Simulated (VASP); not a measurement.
The system is Be2S.

```
Be S
1.0
     3.30000    0.00000    0.00000
    -1.65000    2.85788    0.00000
     0.00000    0.00000    7.70000
Be S
4 2
Direct
  0.33333 0.66667 0.38640
  0.66667 0.33333 0.61360
  0.33333 0.66667 0.11360
  0.66667 0.33333 0.88640
  0.00000 0.00000 0.50000
  0.00000 0.00000 0.00000
```

* Program: VASP 6.6.1
* Task: relaxation of cell and atoms
* Functional: PBE
* Potentials or basis: VASP PAW PBE potentials, release 64 (Be, S)
* Cutoff: 600 eV
* k mesh: 6 × 6 × 2
* Occupations: gaussian, width 0.2 eV
* Spin: no spin polarisation

At the start: pressure 11.9 GPa; volume 12.10 Å³/atom.

Q: Where does the relaxation end?

A: Over 8 steps the energy falls by 192.0 meV/atom and the volume is 13.79 Å³/atom (+13.9 %); space group P6_3/mmc (No. 194, to 0.1 Å) before and after.

The path:
```tsv
step	energy change (eV)	largest force (eV/Å)	pressure (GPa)	volume (Å³)
1	0.0000	1.7119	11.94	72.62
2	-0.7230	0.3297	0.76	82.51
3	-0.7462	0.0544	-0.84	84.83
4	-0.9700	0.2184	-1.89	86.04
5	-1.0176	0.0161	-4.36	88.26
6	-1.0979	0.1580	-3.12	87.23
7	-1.1017	0.1385	-3.31	87.40
8	-1.1518	0.0436	0.27	82.74
```

Final structure:
```xyz
6
Lattice="3.2572 0.0000 0.0000 -1.6286 2.8208 0.0000 0.0000 0.0000 9.0049" Properties=species:S:1:pos:R:3 pbc="T T T"
Be    0.0000    1.8805    3.2969
Be    1.6286    0.9403    5.7080
Be    0.0000    1.8805    1.2055
Be    1.6286    0.9403    7.7994
S     0.0000    0.0000    4.5025
S    -1.6286    2.8208    0.0000
```

Caveat: a cell axis changed by over 15 % at a fixed basis, so the end point is rough; the relaxation stopped at a loose force limit of 0.08 eV/Å, so its end isn't a converged minimum.

The PBE cell relaxation behind this (6 atoms in its input) took 3.4 min of wall time on one MPI rank of Intel Xeon 8481C. Command: `mpirun -np 1 vasp_std > vasp.out`. The host was shared with other jobs, which can slow a run.
